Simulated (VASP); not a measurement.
A run of VASP 6.6.1 is set up as follows.

The input POSCAR:

```
Hf
1.0
    3.1855622511      0.0000000000      0.0000000000
   -1.5927811256      2.7587778348      0.0000000000
    0.0000000000      0.0000000000      5.0252352330
Hf
2
Direct
    0.3333333333      0.6666666667      0.2500000000
    0.6666666667      0.3333333333      0.7500000000
```

Contents of INCAR.step1:

```
SYSTEM = Hf
PREC = Accurate ; ENCUT = 550
ISMEAR = 0 ; SIGMA = 0.1
LREAL = .False. ; LASPH = .True.
NELM = 120 ; NBANDS = 17
GGA = PE ; ALGO = Normal
EDIFF = 1E-5 ; LWAVE = .True.
LCHARG = .False. ; GGA_COMPAT = .False.
```

File INCAR.step2:

```
SYSTEM = Hf
PREC = Accurate ; ENCUT = 550
EDIFF = 1E-6 ; ISMEAR = 0
SIGMA = 0.1 ; LREAL = .False.
LASPH = .True. ; NELM = 120
ALGO = Normal ; ISIF = 2
LWAVE = .False. ; LCHARG = .False.
METAGGA = R2SCAN ; LMIXTAU = .True.
LUSE_VDW = .True. ; IVDW_NL = 2
BPARAM = 11.95 ; CPARAM = 0.0093
NBANDS = 17 ; ISTART = 1
GGA_COMPAT = .False.
```

KPOINTS

```
regular mesh
0
Gamma
  15 15 8
  0 0 0
```

Potentials or basis: VASP PAW PBE potentials, release 64 (Hf_pv).

Run with:

```sh
$ cat potpaw_PBE.64/Hf_pv/POTCAR > POTCAR
$ cp INCAR.step1 INCAR
$ mpirun -np 1 vasp_std > vasp.out
$ cp INCAR.step2 INCAR
$ mpirun -np 1 vasp_std > vasp.out
```

Predict the pressure.

-0.1 GPa.

Estimate the band gap on the k mesh.

zero (bands 10 and 11 overlap by 1.77 eV).

Stress tensor (GPa, compression positive):
```
-0.01  0.00  0.00
 0.00 -0.01  0.00
 0.00  0.00 -0.12
```

Caveat: the PAW data sets were made with another functional, which shifts forces and pressure a little; spin-orbit coupling is left out, which moves the levels of the heavy elements.

Cost: the VASP run behind this (2 atoms in its input) took 4 min of wall time on one MPI rank of Intel Xeon 8481C. The host was shared with other jobs, which can slow a run.
